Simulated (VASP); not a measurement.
# HfTa2N4 (P4/mmm) in VASP: single point with PBE

Aim: the single point of HfTa2N4 with PBE.

Program: VASP 6.6.1. These are calculated values, not measurements. Logs are shortened: lines on timing, memory, paths and dates and some standing lists are left out, and cuts for length are marked.

### Step 1. The cell of the first run

It takes space group P4/mmm (No. 123, tetragonal). The conventional cell has a = 5.341 Å, b = 5.341 Å, c = 2.860 Å, α = 90.00°, β = 90.00°, γ = 90.00°. Hf (site symmetry 4/mmm) has 4 N at 2.03 Å within 2.7 Å. Ta (site symmetry mmm) has 8 N at 2.37 Å and 2 Ta at 2.86 Å and 4 Hf at 3.03 Å within 3.1 Å. Within 2.7 Å of N (site symmetry m2m) lie 1 Hf at 2.03 Å and 4 Ta at 2.37 Å and 2 N at 2.47 Å.

The cell was generated, and may not be a known phase.

### Step 2. Single point, PBE

The input, INCAR:

```
  PREC = Accurate
  ENCUT = 600
  EDIFF = 1E-6
  ISMEAR = 0
  SIGMA = 0.15
  LREAL = F
  LASPH = T
  NELM = 120
  ALGO = Normal
  ISIF = 2
  LWAVE = F
  LCHARG = F
  GGA = PE
  NBANDS = 35
  GGA_COMPAT = F
```

The input, KPOINTS:

```
Automatic mesh
0
Gamma
  2 2 4
```

The input, POSCAR:

```
HfTa2N4
1.0
    5.3405020071      0.0000000000      0.0000000000
    0.0000000000      5.3405020071      0.0000000000
    0.0000000000      0.0000000000      2.8604995747
Hf Ta N
1 2 4
Direct
    0.0000000000      0.0000000000      0.0000000000
    0.0000000000      0.5000000000      0.5000000000
    0.5000000000      0.0000000000      0.5000000000
    0.7312222332      0.7312222332      0.0000000000
    0.2687777668      0.2687777668      0.0000000000
    0.7312222332      0.2687777668      0.0000000000
    0.2687777668      0.7312222332      0.0000000000
```

Potentials or basis: VASP PAW PBE potentials, release 64 (Hf_pv, Ta_pv, N).

Launch:

```console
$ cat potpaw_PBE.64/Hf_pv/POTCAR potpaw_PBE.64/Ta_pv/POTCAR potpaw_PBE.64/N/POTCAR > POTCAR
$ mpirun -np 1 vasp_std > vasp.out
```

OUTCAR:

```text
PREC = Accurate
   ENCUT = 600
   EDIFF = 1E-6
   ISMEAR = 0
   LREAL = F
   LASPH = T
   NELM = 120
   ISIF = 2
   GGA = PE

 ion  position               nearest neighbor table
   1  0.000  0.000  0.000-   4 2.03   5 2.03   6 2.03   7 2.03   2 3.03   3 3.03   2 3.03   3 3.03
                             2 3.03   2 3.03   3 3.03   3 3.03
   2  0.000  0.500  0.500-   4 2.37   5 2.37   6 2.37   7 2.37   4 2.37   5 2.37   6 2.37   7 2.37
                             1 3.03   1 3.03   1 3.03   1 3.03
   3  0.500  0.000  0.500-   4 2.37   5 2.37   6 2.37   7 2.37   4 2.37   5 2.37   6 2.37   7 2.37
                             1 3.03   1 3.03   1 3.03   1 3.03
   4  0.731  0.731  0.000-   1 2.03   2 2.37   3 2.37   2 2.37   3 2.37
   5  0.269  0.269  0.000-   1 2.03   2 2.37   3 2.37   2 2.37   3 2.37
   6  0.731  0.269  0.000-   1 2.03   2 2.37   3 2.37   2 2.37   3 2.37
   7  0.269  0.731  0.000-   1 2.03   2 2.37   3 2.37   2 2.37   3 2.37

  LATTYP: Found a simple tetragonal cell.
 ALAT       =     5.3405020071
 C/A-ratio  =     0.5356237243

  Lattice vectors:

 A1 = (   5.3405020071,   0.0000000000,   0.0000000000)
 A2 = (   0.0000000000,   5.3405020071,   0.0000000000)
 A3 = (   0.0000000000,   0.0000000000,   2.8604995747)

Analysis of symmetry for initial positions (statically):
=====================================================================
 Subroutine PRICEL returns:
 Original cell was already a primitive cell.

 Routine SETGRP: Setting up the symmetry group for a
 simple tetragonal supercell.

 Subroutine GETGRP returns: Found 16 space group operations
 (whereof 16 operations were pure point group operations)
 out of a pool of 16 trial point group operations.

The static configuration has the point symmetry D_4h.

Analysis of symmetry for dynamics (positions and initial velocities):
=====================================================================
 Subroutine PRICEL returns:
 Original cell was already a primitive cell.

 Routine SETGRP: Setting up the symmetry group for a
 simple tetragonal supercell.

 Subroutine GETGRP returns: Found 16 space group operations
 (whereof 16 operations were pure point group operations)
 out of a pool of 16 trial point group operations.

The dynamic configuration has the point symmetry D_4h.

 Subroutine INISYM returns: Found 16 space group operations
 (whereof 16 operations are pure point group operations),
 and found     1 'primitive' translations

----------------------------------------------------------------------------------------

                                     Primitive cell

  volume of cell :      81.5842

  direct lattice vectors                    reciprocal lattice vectors
     5.340502007  0.000000000  0.000000000     0.187248315  0.000000000  0.000000000
     0.000000000  5.340502007  0.000000000     0.000000000  0.187248315  0.000000000
     0.000000000  0.000000000  2.860499575     0.000000000  0.000000000  0.349589285

  length of vectors
     5.340502007  5.340502007  2.860499575     0.187248315  0.187248315  0.349589285

  position of ions in fractional coordinates (direct lattice)
     0.000000000  0.000000000  0.000000000
     0.000000000  0.500000000  0.500000000
     0.500000000  0.000000000  0.500000000
     0.731222233  0.731222233  0.000000000
     0.268777767  0.268777767  0.000000000
     0.731222233  0.268777767  0.000000000
     0.268777767  0.731222233  0.000000000

  ion indices of the primitive-cell ions
   primitive index   ion index
                 1           1
                 2           2
                 3           3
                 4           4
                 5           5
                 6           6
                 7           7

----------------------------------------------------------------------------------------

 KPOINTS: Automatic mesh

Automatic generation of k-mesh.
 Grid dimensions read from file:
 generate k-points for:    2    2    4

 Generating k-lattice:

  Cartesian coordinates                     Fractional coordinates (reciprocal lattice)
     0.093624157  0.000000000  0.000000000     0.500000000  0.000000000  0.000000000
     0.000000000  0.093624157  0.000000000     0.000000000  0.500000000  0.000000000
     0.000000000  0.000000000  0.087397321     0.000000000  0.000000000  0.250000000

  Length of vectors
     0.093624157  0.093624157  0.087397321

  Shift w.r.t. Gamma in fractional coordinates (k-lattice)
     0.000000000  0.000000000  0.000000000

 Subroutine IBZKPT returns following result:
 ===========================================

 Found      9 irreducible k-points:

 Following reciprocal coordinates:
            Coordinates               Weight
  0.000000  0.000000  0.000000      1.000000
  0.500000  0.000000  0.000000      2.000000
  0.500000  0.500000  0.000000      1.000000
  0.000000  0.000000  0.250000      2.000000
  0.500000  0.000000  0.250000      4.000000
  0.500000  0.500000  0.250000      2.000000
  0.000000  0.000000  0.500000      1.000000
  0.500000  0.000000  0.500000      2.000000
  0.500000  0.500000  0.500000      1.000000
   k-points           NKPTS =      9   k-points in BZ     NKDIM =      9   number of bands    NBANDS=     35
   number of dos      NEDOS =    301   number of ions     NIONS =      7
   total plane-waves  NPLWV =  55296
   dimension x,y,z NGX =    48 NGY =   48 NGZ =   24
   dimension x,y,z NGXF=    96 NGYF=   96 NGZF=   48
   ions per type =               1   2   4
   NGX,Y,Z   is equivalent  to a cutoff of  14.94, 14.94, 13.95 a.u.
   NGXF,Y,Z  is equivalent  to a cutoff of  29.88, 29.88, 27.90 a.u.
 SYSTEM =  unknown system
   PREC   = accura    normal or accurate (medium, high low for compatibility)
   ISTART =      0    job   : 0-new  1-cont  2-samecut
   ICHARG =      2    charge: 1-file 2-atom 10-const
   ISPIN  =      1    spin polarized calculation?
   LNONCOLLINEAR =      F non collinear calculations
   LSORBIT =      F    spin-orbit coupling
   LASPH  =      T    aspherical Exc in radial PAW
   ENCUT  =  600.0 eV  44.10 Ry    6.64 a.u.  10.67 10.67  5.71*2*pi/ulx,y,z
   NELM   =    120;   NELMIN=  2; NELMDL= -5     # of ELM steps
   EDIFF  = 0.1E-05   stopping-criterion for ELM
   LREAL  =      F    real-space projection
   EDIFFG = 0.1E-04   stopping-criterion for IOM
   NSW    =      0    number of steps for IOM
   IBRION =     -1    ionic relax: 0-MD 1-quasi-New 2-CG
   NFREE  =      0    steps in history (QN), initial steepest desc. (CG)
   ISIF   =      2    stress and relaxation
   ISYM   =      2    0-nonsym 1-usesym 2-fastsym
   POTIM  = 0.5000    time-step for ionic-motion
   TEBEG  =    0.0;   TEEND  =   0.0 temperature during run
   PSTRESS=    0.0 pullay stress
   NELECT =      52.0000    total number of electrons
   NUPDOWN=      -1.0000    fix difference up-down
   EMIN   =  10.00;   EMAX   =-10.00  energy-range for DOS
   EFERMI =   0.00;   METHOD = LEGACY
   ISMEAR =     0;   SIGMA  =   0.15  broadening in eV -4-tet -1-fermi 0-gaus
   EFERMI_NEDOS =   21; number of points for ismear=-14 and -15
   IALGO  =     38    algorithm
   IMIX   =      4    mixing-type and parameters
     AMIX     =   0.40;   BMIX     =  1.00
     AMIX_MAG =   1.60;   BMIX_MAG =  1.00
  volume/ion in A,a.u.               =      11.65        78.65
  Fermi-wavevector in a.u.,A,eV,Ry     =   1.408880  2.662397 27.006778  1.984942
  Thomas-Fermi vector in A             =   2.530993
   LORBIT       =      0    0 simple, 1 ext, 2 COOP (PROOUT), +10 PAW based schemes
   GGA     = PE    functional components
   LHFCALC =     F    Hartree Fock is set to
   AEXX    =    0.0000 exact exchange contribution
   IVDW    =     0    specifies the selected vdW correction
   LEPSILON=     F    determine dielectric tensor
   LRPA    =     F    only Hartree local field effects (RPA)
 non-spin polarized calculation
 Gauss-broadening in eV      SIGMA  =   0.15
  energy-cutoff  :      600.00
  volume of cell :       81.58
 maximum number of plane-waves:      2735
 NGX is ok and might be reduce to    48

 number of electron      51.9999996 magnetization

 Free energy of the ion-electron system (eV)
  ---------------------------------------------------
  ext. energy  EPLUGINS =         0.00000000
  ---------------------------------------------------
  free energy    TOTEN  =       -66.71118289 eV

  energy without entropy =      -66.66606209  energy(sigma->0) =      -66.68862249

 E-fermi :   6.0911     XC(G=0): -12.3421

 val. band max:        6.0821830667   @ k =   0.0000   0.0000   0.5000
 cond. band min:       6.1782621835   @ k =   0.5000   0.0000   0.5000
 fundamental gap:      0.0960791169
 Fermi energy:         6.0911025775

 k-point     1 :       0.0000    0.0000    0.0000
  band No.  band energies     occupation
      1     -29.6164      2.00000
      2     -29.6164      2.00000
      3     -29.5409      2.00000
      4     -29.5409      2.00000
      5     -29.2536      2.00000
      6     -29.2419      2.00000
[... 27 lines left out ...]
     34      11.7126      0.00000
     35      11.7188      0.00000

 k-point     2 :       0.5000    0.0000    0.0000
  band No.  band energies     occupation
      1     -29.5896      2.00000
      2     -29.5882      2.00000
      3     -29.5685      2.00000
      4     -29.5426      2.00000
      5     -29.2477      2.00000
      6     -29.2472      2.00000
[... 27 lines left out ...]
     34      10.0248      0.00000
     35      10.0578      0.00000

 k-point     3 :       0.5000    0.5000    0.0000
  band No.  band energies     occupation
      1     -29.6234      2.00000
      2     -29.5773      2.00000
      3     -29.5537      2.00000
      4     -29.5073      2.00000
      5     -29.2471      2.00000
      6     -29.2471      2.00000
[... 27 lines left out ...]
     34       9.2545      0.00000
     35      11.4735      0.00000
[... 153 lines left out ...]
 k-point     8 :       0.5000    0.0000    0.5000
  band No.  band energies     occupation
      1     -30.0646      2.00000
      2     -30.0551      2.00000
      3     -29.4809      2.00000
      4     -29.4806      2.00000
      5     -29.4418      2.00000
      6     -29.4339      2.00000
[... 27 lines left out ...]
     34      10.8411      0.00000
     35      10.9522      0.00000

 k-point     9 :       0.5000    0.5000    0.5000
  band No.  band energies     occupation
      1     -30.0645      2.00000
      2     -30.0645      2.00000
      3     -29.5076      2.00000
      4     -29.4792      2.00000
      5     -29.4540      2.00000
      6     -29.4039      2.00000
[... 27 lines left out ...]
     34      11.7554      0.00000
     35      12.0182      0.00000

------------------------ aborting loop because EDIFF is reached ----------------------------------------

  FORCE on cell =-STRESS in cart. coord.  units (eV):
  Direction    XX          YY          ZZ          XY          YZ          ZX
  --------------------------------------------------------------------------------------
  -------------------------------------------------------------------------------------
  Total       -0.0466771     -0.0466771     -0.2863749      0.0000000      0.0000000      0.0000000
  in kB       -0.9166606     -0.9166606     -5.6239244      0.0000000      0.0000000      0.0000000
  external PRESSURE =      -2.4857485 kB  Pullay stress =       0.0000000 kB

 VOLUME and BASIS-vectors are now :
 -----------------------------------------------------------------------------
  energy-cutoff  :      600.00
  volume of cell :       81.58
      direct lattice vectors                 reciprocal lattice vectors
     5.340502007  0.000000000  0.000000000     0.187248315  0.000000000  0.000000000
     0.000000000  5.340502007  0.000000000     0.000000000  0.187248315  0.000000000
     0.000000000  0.000000000  2.860499575     0.000000000  0.000000000  0.349589285

 POSITION                                       TOTAL-FORCE (eV/Angst)
 -----------------------------------------------------------------------------------
      0.00000      0.00000      0.00000         0.000000     -0.000000      0.000000
      0.00000      2.67025      1.43025         0.000000     -0.000000      0.000000
      2.67025      0.00000      1.43025         0.000000     -0.000000      0.000000
      3.90509      3.90509      0.00000        -0.011947     -0.011947     -0.000000
      1.43541      1.43541      0.00000         0.011947      0.011947      0.000000
      3.90509      1.43541      0.00000        -0.011947      0.011947     -0.000000
      1.43541      3.90509      0.00000         0.011947     -0.011947      0.000000
 -----------------------------------------------------------------------------------
    total drift:                                0.000000     -0.000000     -0.000000

  FREE ENERGIE OF THE ION-ELECTRON SYSTEM (eV)
  ---------------------------------------------------
  free  energy   TOTEN  =       -66.7111828950 eV

  energy  without entropy=      -66.6660620867  energy(sigma->0) =      -66.68862249
```

It took 38 s on 1 thread of Intel Xeon 8481C, shared host; peak memory 0.23 GiB.

What came out:

| Item | Value |
| --- | --- |
| Free energy | -66.7112 eV |
| Pressure | -0.2 GPa |
| Largest force | 0.017 eV/Å |
| Band gap on the k mesh | zero (bands 26 and 27 overlap by 1.55 eV) |

Forces on the atoms (eV/Å):
```
Hf   0.000  0.000  0.000
Ta   0.000  0.000  0.000
Ta   0.000  0.000  0.000
N   -0.012 -0.012  0.000
N    0.012  0.012  0.000
N   -0.012  0.012  0.000
N    0.012 -0.012  0.000
```

Levels at points of the mesh, in eV from the Fermi level:
```csv
k point,band 24,band 25,band 26,band 27,band 28,band 29,band 30,band 31
"(0.00, 0.00, 0.00)",-1.27,-1.27,-0.32,-0.22,-0.22,-0.08,1.83,1.83
"(0.50, 0.00, 0.00)",-1.91,-1.84,-1.33,-0.80,0.34,1.49,1.98,3.51
"(0.50, 0.50, 0.00)",-1.67,-1.37,-1.37,-1.11,-1.11,2.04,2.34,2.42
"(0.00, 0.00, 0.50)",-0.27,-0.01,-0.01,0.94,1.76,1.76,1.79,1.84
"(0.50, 0.00, 0.50)",-1.63,-1.45,0.09,0.90,1.18,3.45,3.80,3.99
"(0.50, 0.50, 0.50)",-1.24,-1.24,-0.70,-0.70,1.89,1.89,2.39,2.48
```

Caveat: the k points lie up to 0.59 Å⁻¹ apart, too coarse for converged energies and pressures of a metal; spin-orbit coupling is left out, which moves the levels of the heavy elements.

The gap in the log of VASP goes by the Fermi energy; the results here count the filled bands.